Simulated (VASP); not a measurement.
## Fe: single point with PBE

Crystal: Fe.

```
CELL_PARAMETERS angstrom
0.00000 2.43996 2.43996
2.43996 0.00000 2.43996
2.43996 2.43996 0.00000
ATOMIC_POSITIONS crystal
Fe 0.00000 0.00000 0.00000
Fe 0.25000 0.25000 0.25000
```

```
Program                : VASP 6.6.1
Task                   : single point
Functional             : PBE
Potentials or basis    : VASP PAW PBE potentials, release 64 (Fe)
Cutoff                 : 520 eV
k mesh                 : 9 × 9 × 9
Occupations            : fermi-dirac, width 0.136057 eV
Spin                   : no spin polarisation
Dipole correction      : no
Further INCAR settings : ALGO = Normal; EDIFF = 1e-06; NBANDS = 15
```

```
Pressure               : -1.6 GPa
Band gap on the k mesh : zero (band 8 reaches 3.83 eV, above the bottom of band 9 at 3.16 eV)
```

Levels at points of the mesh, in eV from the Fermi level:
```tsv
k point	band 4	band 5	band 6	band 7	band 8	band 9	band 10	band 11	band 12	band 13
(0.00, 0.00, 0.00)	-2.44	-2.44	-2.44	-0.40	-0.40	-0.40	1.21	1.21	14.23	14.23
```

Run time: 31 s on 1 thread of Intel Xeon 6975P-C, with other jobs on the host, peak memory 0.16 GiB.

Caveat: the run has no spin polarisation. Spin polarisation is off, so any magnetic state and its effect on volume and gap are missing.
